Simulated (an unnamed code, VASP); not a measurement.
## Two plane-wave programs on Ta4N3

Contents of INCAR:

```
  PREC = Accurate
  ENCUT = 600
  EDIFF = 1E-6
  ISMEAR = 0
  SIGMA = 0.1
  LREAL = False
  LASPH = True
  NELM = 100
  ALGO = Fast
  ISIF = 3
  LWAVE = False
  LCHARG = False
  GGA = PS
  IBRION = 2
  NSW = 100
  EDIFFG = -0.005
```

File KPOINTS:

```
Automatic mesh
0
Gamma
  12 12 12
```

The input POSCAR:

```
Ta4N3
1.0
   -2.1785610376      2.1785610376      4.2733274927
    2.1785610376     -2.1785610376      4.2733274927
    2.1785610376      2.1785610376     -4.2733274927
Ta N
4 3
Direct
    0.0000000000      0.5000000000      0.5000000000
    0.2610869265      0.2610869265      0.0000000000
    0.5000000000      0.0000000000      0.5000000000
    0.7389130735      0.7389130735      0.0000000000
    0.7500000000      0.2500000000      0.5000000000
    0.0000000000      0.0000000000      0.0000000000
    0.2500000000      0.7500000000      0.5000000000
```

Input for the unnamed code:

```yaml
crystal:
  lattice:
    - [-2.1785610367, 2.1785610367, 4.2733274932]
    - [2.1785610367, -2.1785610367, 4.2733274932]
    - [2.1785610367, 2.1785610367, -4.2733274932]
  atoms:
    - { symbol: Ta, position: [0.0, 0.5, 0.5] }
    - { symbol: Ta, position: [0.261086927, 0.261086927, 0.0] }
    - { symbol: Ta, position: [0.5, 0.0, 0.5] }
    - { symbol: Ta, position: [0.738913073, 0.738913073, 0.0] }
    - { symbol: "N", position: [0.75, 0.25, 0.5] }
    - { symbol: "N", position: [0.0, 0.0, 0.0] }
    - { symbol: "N", position: [0.25, 0.75, 0.5] }
basis:
  ecutwfc: 420
kpoints:
  mp_grid: { grid: [12, 12, 12] }
hamiltonian:
  xc: pbesol
scf:
  occupations: { method: gaussian, width: 0.1 }
output:
  forces: true
  stress: true
  eigenvalues: true
  write_density: true
  write_potential: true
  elf: true
  volumetric_format: npy
relax:
  adjacent_minimum: "off"
  f_tol: 0.005
  max_steps: 80
  cell: { stress_tol: 0.05 }
```

Alike in both runs: task relaxation of cell and atoms; functional PBEsol; k mesh 12 × 12 × 12; occupations gaussian, width 0.1 eV; no spin polarisation.

```csv
,VASP,unnamed code
version,VASP 6.6.1,unnamed code
potentials or method,"VASP PAW PBE potentials, release 64 (Ta_pv, N)","scalar-relativistic, plane waves, PAW"
plane-wave cutoff (eV),600,420
valence electrons in the cell,59,67
```

```tsv
	VASP	unnamed code	unnamed code less VASP
gap on the k mesh at the Fermi level, each at its own relaxed structure (eV)	none	none	-
relaxed volume (Å³/atom)	11.61	11.59	-0.022
relaxed length of the cell vector where the two differ most in proportion (Å)	5.271	5.268	-0.0035
```

VASP's potentials were made for PBE, not for PBEsol. A gap of «none» marks a metal or a gap that the smearing closes. VASP's potentials hold 59 valence electrons a cell and the unnamed code's 67, so a difference there can come from the potentials and not from the codes.

Spin-orbit coupling is off throughout.

Cost of the runs:

|  | unnamed code | VASP |
| --- | --- | --- |
| wall time | 81 s | not given |
| run on | 2 threads | 1 core |
| processor | Arm Neoverse V1 | virtual AMD Turin |
| launch command | `dft run input.yaml --threads 2 --pin off --max-ram 5120MiB --backend cpu --events-out ev --progress --plain --runs-dir out` | `mpirun -np 1 vasp_std > vasp.out` |

Each run was timed once on a host shared with other jobs, which can slow it. The unnamed code's time covers its whole relaxation, of 4 steps. The unnamed code was a development build. These times show the scale of the cost.
